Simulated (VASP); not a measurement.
# Be2S (Pnma) in VASP: settings compared

Aim: see how the results for Be2S move with the level of theory and the settings. Levels: PBE, PBEsol. Tasks: single point.

Program: VASP 6.6.1. These are calculated values, not measurements. Logs are shortened: lines on timing, memory, paths and dates and some standing lists are left out, and cuts for length are marked.

## 1. The cell of the first run

The structure is orthorhombic, space group Pnma (No. 62). Conventional cell: a = 3.328 Å, b = 3.236 Å, c = 16.268 Å, α = 90.00°, β = 90.00°, γ = 90.00°. Within 2.7 Å of Be (site symmetry m) lie 2 S at 2.06 Å and 8 Be at 2.33 to 2.59 Å. Be (site symmetry m) has 2 S at 2.15 Å and 8 Be at 2.29 to 2.40 Å within 2.8 Å. Within 2.7 Å of S (site symmetry m) lie 4 Be at 2.06 to 2.15 Å.

## 2. Single point, PBE (14.60 Å³/atom)

INCAR reads:

```
ALGO = Normal
EDIFF = 1E-6
ENCUT = 600
GGA = PE
GGA_COMPAT = False
ISIF = 2
ISMEAR = 0
LASPH = True
LCHARG = False
LREAL = False
LWAVE = False
NBANDS = 32
NELM = 120
PREC = Accurate
SIGMA = 0.1
```

KPOINTS reads:

```
k-points
0
Gamma
  10 10 2
```

POSCAR reads:

```
Be2S
1.0
    3.3276161884      0.0000000000      0.0000000000
    0.0000000000      3.2364555021      0.0000000000
    0.0000000000      0.0000000000     16.2684404394
Be S
8 4
Direct
    0.2368233613      0.7500000000      0.1891809516
    0.2631766387      0.2500000000      0.6891809516
    0.7631680127      0.7500000000      0.7016995545
    0.7368319873      0.2500000000      0.2016995545
    0.7368233613      0.7500000000      0.3108190484
    0.7631766387      0.2500000000      0.8108190484
    0.2368319873      0.2500000000      0.2983004455
    0.2631680127      0.7500000000      0.7983004455
    0.2631776178      0.2500000000      0.8855686982
    0.2368223822      0.7500000000      0.3855686982
    0.7631776178      0.2500000000      0.6144313018
    0.7368223822      0.7500000000      0.1144313018
```

Potentials or basis: VASP PAW PBE potentials, release 64 (Be, S).

On the command line:

```sh
cat potpaw_PBE.64/Be/POTCAR potpaw_PBE.64/S/POTCAR > POTCAR
mpirun -np 1 vasp_std > vasp.out
```

OUTCAR:

```text
EDIFF = 1E-6
   ENCUT = 600
   GGA = PE
   ISIF = 2
   ISMEAR = 0
   LASPH = True
   LREAL = False
   NELM = 120
   PREC = Accurate

 ion  position               nearest neighbor table
   1  0.237  0.750  0.189-  12 2.06  12 2.06   4 2.33   4 2.33   4 2.33   4 2.33
   2  0.263  0.250  0.689-  11 2.06  11 2.06   3 2.33   3 2.33   3 2.33   3 2.33
   3  0.763  0.750  0.702-  11 2.15  11 2.15   8 2.29   8 2.29   2 2.33   2 2.33   2 2.33   2 2.33

   4  0.737  0.250  0.202-  12 2.15  12 2.15   7 2.29   7 2.29   1 2.33   1 2.33   1 2.33   1 2.33

   5  0.737  0.750  0.311-  10 2.06  10 2.06   7 2.33   7 2.33   7 2.33   7 2.33
   6  0.763  0.250  0.811-   9 2.06   9 2.06   8 2.33   8 2.33   8 2.33   8 2.33
   7  0.237  0.250  0.298-  10 2.15  10 2.15   4 2.29   4 2.29   5 2.33   5 2.33   5 2.33   5 2.33

   8  0.263  0.750  0.798-   9 2.15   9 2.15   3 2.29   3 2.29   6 2.33   6 2.33   6 2.33   6 2.33

   9  0.263  0.250  0.886-   6 2.06   6 2.06   8 2.15   8 2.15
  10  0.237  0.750  0.386-   5 2.06   5 2.06   7 2.15   7 2.15
  11  0.763  0.250  0.614-   2 2.06   2 2.06   3 2.15   3 2.15
  12  0.737  0.750  0.114-   1 2.06   1 2.06   4 2.15   4 2.15

  LATTYP: Found a simple orthorhombic cell.
 ALAT       =     3.2364555021
 B/A-ratio  =     1.0281668283
 C/A-ratio  =     5.0266226212

  Lattice vectors:

 A1 = (   0.0000000000,  -3.2364555021,   0.0000000000)
 A2 = (   3.3276161884,   0.0000000000,   0.0000000000)
 A3 = (   0.0000000000,   0.0000000000,  16.2684404394)

Analysis of symmetry for initial positions (statically):
=====================================================================
 Subroutine PRICEL returns:
 Original cell was already a primitive cell.

 Routine SETGRP: Setting up the symmetry group for a
 simple orthorhombic supercell.

 Subroutine GETGRP returns: Found  8 space group operations
 (whereof  2 operations were pure point group operations)
 out of a pool of  8 trial point group operations.

The static configuration has the point symmetry S_2 .
 The point group associated with its full space group is D_2h.

Analysis of symmetry for dynamics (positions and initial velocities):
=====================================================================
 Subroutine PRICEL returns:
 Original cell was already a primitive cell.

 Routine SETGRP: Setting up the symmetry group for a
 simple orthorhombic supercell.

 Subroutine GETGRP returns: Found  8 space group operations
 (whereof  2 operations were pure point group operations)
 out of a pool of  8 trial point group operations.

The dynamic configuration has the point symmetry S_2 .
 The point group associated with its full space group is D_2h.

 Subroutine INISYM returns: Found  8 space group operations
 (whereof  2 operations are pure point group operations),
 and found     1 'primitive' translations

----------------------------------------------------------------------------------------

                                     Primitive cell

  volume of cell :     175.2059

  direct lattice vectors                    reciprocal lattice vectors
     3.327616188  0.000000000  0.000000000     0.300515427  0.000000000  0.000000000
     0.000000000  3.236455502  0.000000000     0.000000000  0.308979993  0.000000000
     0.000000000  0.000000000 16.268440439     0.000000000  0.000000000  0.061468707

  length of vectors
     3.327616188  3.236455502 16.268440439     0.300515427  0.308979993  0.061468707

  position of ions in fractional coordinates (direct lattice)
     0.236823361  0.750000000  0.189180952
     0.263176639  0.250000000  0.689180952
     0.763168013  0.750000000  0.701699555
     0.736831987  0.250000000  0.201699555
     0.736823361  0.750000000  0.310819048
     0.763176639  0.250000000  0.810819048
     0.236831987  0.250000000  0.298300445
     0.263168013  0.750000000  0.798300445
     0.263177618  0.250000000  0.885568698
     0.236822382  0.750000000  0.385568698
     0.763177618  0.250000000  0.614431302
     0.736822382  0.750000000  0.114431302

  ion indices of the primitive-cell ions
   primitive index   ion index
                 1           1
                 2           2
                 3           3
                 4           4
                 5           5
                 6           6
                 7           7
                 8           8
                 9           9
                10          10
                11          11
                12          12

----------------------------------------------------------------------------------------

 KPOINTS: k-points

Automatic generation of k-mesh.
 Grid dimensions read from file:
 generate k-points for:   10   10    2

 Generating k-lattice:

  Cartesian coordinates                     Fractional coordinates (reciprocal lattice)
     0.030051543  0.000000000  0.000000000     0.100000000  0.000000000  0.000000000
     0.000000000  0.030897999  0.000000000     0.000000000  0.100000000  0.000000000
     0.000000000  0.000000000  0.030734354     0.000000000  0.000000000  0.500000000

  Length of vectors
     0.030051543  0.030897999  0.030734354

  Shift w.r.t. Gamma in fractional coordinates (k-lattice)
     0.000000000  0.000000000  0.000000000

 Subroutine IBZKPT returns following result:
 ===========================================

 Found     72 irreducible k-points:

 Following reciprocal coordinates:
            Coordinates               Weight
  0.000000  0.000000  0.000000      1.000000
  0.100000  0.000000  0.000000      2.000000
  0.200000  0.000000  0.000000      2.000000
  0.300000  0.000000  0.000000      2.000000
  0.400000  0.000000  0.000000      2.000000
  0.500000  0.000000  0.000000      1.000000
[... 16 lines left out ...]
  0.400000  0.300000  0.000000      4.000000
  0.500000  0.300000  0.000000      2.000000
 [... further k-points ...]
   k-points           NKPTS =     72   k-points in BZ     NKDIM =     72   number of bands    NBANDS=     32
   number of dos      NEDOS =    301   number of ions     NIONS =     12
   total plane-waves  NPLWV = 109760
   dimension x,y,z NGX =    28 NGY =   28 NGZ =  140
   dimension x,y,z NGXF=    56 NGYF=   56 NGZF=  280
   ions per type =               8   4
   NGX,Y,Z   is equivalent  to a cutoff of  13.99, 14.38, 14.31 a.u.
   NGXF,Y,Z  is equivalent  to a cutoff of  27.98, 28.77, 28.61 a.u.
 SYSTEM =  unknown system
   PREC   = accura    normal or accurate (medium, high low for compatibility)
   ISTART =      0    job   : 0-new  1-cont  2-samecut
   ICHARG =      2    charge: 1-file 2-atom 10-const
   ISPIN  =      1    spin polarized calculation?
   LNONCOLLINEAR =      F non collinear calculations
   LSORBIT =      F    spin-orbit coupling
   LASPH  =      T    aspherical Exc in radial PAW
   ENCUT  =  600.0 eV  44.10 Ry    6.64 a.u.   6.65  6.46 32.49*2*pi/ulx,y,z
   NELM   =    120;   NELMIN=  2; NELMDL= -5     # of ELM steps
   EDIFF  = 0.1E-05   stopping-criterion for ELM
   LREAL  =      F    real-space projection
   EDIFFG = 0.1E-04   stopping-criterion for IOM
   NSW    =      0    number of steps for IOM
   IBRION =     -1    ionic relax: 0-MD 1-quasi-New 2-CG
   NFREE  =      0    steps in history (QN), initial steepest desc. (CG)
   ISIF   =      2    stress and relaxation
   ISYM   =      2    0-nonsym 1-usesym 2-fastsym
   POTIM  = 0.5000    time-step for ionic-motion
   TEBEG  =    0.0;   TEEND  =   0.0 temperature during run
   PSTRESS=    0.0 pullay stress
   NELECT =      40.0000    total number of electrons
   NUPDOWN=      -1.0000    fix difference up-down
   EMIN   =  10.00;   EMAX   =-10.00  energy-range for DOS
   EFERMI =   0.00;   METHOD = LEGACY
   ISMEAR =     0;   SIGMA  =   0.10  broadening in eV -4-tet -1-fermi 0-gaus
   EFERMI_NEDOS =   21; number of points for ismear=-14 and -15
   IALGO  =     38    algorithm
   IMIX   =      4    mixing-type and parameters
     AMIX     =   0.40;   BMIX     =  1.00
     AMIX_MAG =   1.60;   BMIX_MAG =  1.00
  volume/ion in A,a.u.               =      14.60        98.53
  Fermi-wavevector in a.u.,A,eV,Ry     =   1.000565  1.890793 13.621200  1.001130
  Thomas-Fermi vector in A             =   2.132930
   LORBIT       =      0    0 simple, 1 ext, 2 COOP (PROOUT), +10 PAW based schemes
   GGA     = PE    functional components
   LHFCALC =     F    Hartree Fock is set to
   AEXX    =    0.0000 exact exchange contribution
   IVDW    =     0    specifies the selected vdW correction
   LEPSILON=     F    determine dielectric tensor
   LRPA    =     F    only Hartree local field effects (RPA)
 non-spin polarized calculation
 Gauss-broadening in eV      SIGMA  =   0.10
  energy-cutoff  :      600.00
  volume of cell :      175.21
 maximum number of plane-waves:      5905
 NGX is ok and might be reduce to    28

 number of electron      40.0000004 magnetization

 Free energy of the ion-electron system (eV)
  ---------------------------------------------------
  ext. energy  EPLUGINS =         0.00000000
  ---------------------------------------------------
  free energy    TOTEN  =       -50.66341520 eV

  energy without entropy =      -50.65659303  energy(sigma->0) =      -50.66000411

 E-fermi :   4.1423     XC(G=0):  -8.8738

 val. band max:        4.1370692815   @ k =   0.3000   0.3000   0.0000
 cond. band min:       4.1901696355   @ k =   0.2000   0.3000   0.0000
 fundamental gap:      0.0531003541
 Fermi energy:         4.1423444794

 k-point     1 :       0.0000    0.0000    0.0000
  band No.  band energies     occupation
      1     -10.6676      2.00000
      2     -10.6199      2.00000
      3     -10.4640      2.00000
      4     -10.4090      2.00000
      5      -4.1469      2.00000
      6      -4.0301      2.00000
[... 24 lines left out ...]
     31       9.4140      0.00000
     32      10.1163      0.00000
[... 774 lines left out ...]
      2      -9.2894      2.00000
      3      -9.2865      2.00000
      4      -9.2865      2.00000
      5      -2.5164      2.00000
      6      -2.5164      2.00000
[... 24 lines left out ...]
     31      10.2787      0.00000
     32      10.2787      0.00000

 [... further k-points ...]

------------------------ aborting loop because EDIFF is reached ----------------------------------------

  FORCE on cell =-STRESS in cart. coord.  units (eV):
  Direction    XX          YY          ZZ          XY          YZ          ZX
  --------------------------------------------------------------------------------------
  -------------------------------------------------------------------------------------
  Total        0.1226640      0.0776564      0.1297939      0.0000000      0.0000000      0.0000000
  in kB        1.1217052      0.7101321      1.1869049      0.0000000      0.0000000      0.0000000
  external PRESSURE =       1.0062474 kB  Pullay stress =       0.0000000 kB

 VOLUME and BASIS-vectors are now :
 -----------------------------------------------------------------------------
  energy-cutoff  :      600.00
  volume of cell :      175.21
      direct lattice vectors                 reciprocal lattice vectors
     3.327616188  0.000000000  0.000000000     0.300515427  0.000000000  0.000000000
     0.000000000  3.236455502  0.000000000     0.000000000  0.308979993  0.000000000
     0.000000000  0.000000000 16.268440439     0.000000000  0.000000000  0.061468707

 POSITION                                       TOTAL-FORCE (eV/Angst)
 -----------------------------------------------------------------------------------
      0.78806      2.42734      3.07768         0.000158      0.000000      0.001449
      0.87575      0.80911     11.21190        -0.000158     -0.000000      0.001449
      2.53953      2.42734     11.41556        -0.000150     -0.000000     -0.006232
      2.45189      0.80911      3.28134         0.000150     -0.000000     -0.006232
      2.45187      2.42734      5.05654         0.000158     -0.000000     -0.001449
      2.53956      0.80911     13.19076        -0.000158     -0.000000     -0.001449
      0.78809      0.80911      4.85288         0.000150      0.000000      0.006232
      0.87572      2.42734     12.98710        -0.000150      0.000000      0.006232
      0.87575      0.80911     14.40682        -0.000273     -0.000000     -0.000859
      0.78805      2.42734      6.27260         0.000273     -0.000000     -0.000859
      2.53956      0.80911      9.99584        -0.000273     -0.000000      0.000859
      2.45186      2.42734      1.86162         0.000273     -0.000000      0.000859
 -----------------------------------------------------------------------------------
    total drift:                               -0.000000     -0.000000      0.000000

  FREE ENERGIE OF THE ION-ELECTRON SYSTEM (eV)
  ---------------------------------------------------
  free  energy   TOTEN  =       -50.6634152041 eV

  energy  without entropy=      -50.6565930255  energy(sigma->0) =      -50.66000411
```

It took 12 min on 1 thread of Oxide Virtual Turin-like, shared host; peak memory 0.51 GiB.

Results:

```yaml
Free_energy: -50.6634 eV
Pressure: 0.1 GPa
Largest_force: 0.006 eV/Å
Band_gap_on_the_k_mesh: zero (bands 20 and 21 overlap by 2.43 eV)
```

Forces in eV/Å, atoms in the order of the input:
```
Be   0.000  0.000  0.001
Be   0.000  0.000  0.001
Be   0.000  0.000 -0.006
Be   0.000  0.000 -0.006
Be   0.000  0.000 -0.001
Be   0.000  0.000 -0.001
Be   0.000  0.000  0.006
Be   0.000  0.000  0.006
S    0.000  0.000 -0.001
S    0.000  0.000 -0.001
S    0.000  0.000  0.001
S    0.000  0.000  0.001
```

Caveat: this functional lacks dispersion, which binds layers or chains, so the pressure and a relaxed spacing across them are unreliable.

(Part 1 of 2 ends here.)

The gap in the log of VASP goes by the Fermi energy; the results here count the filled bands.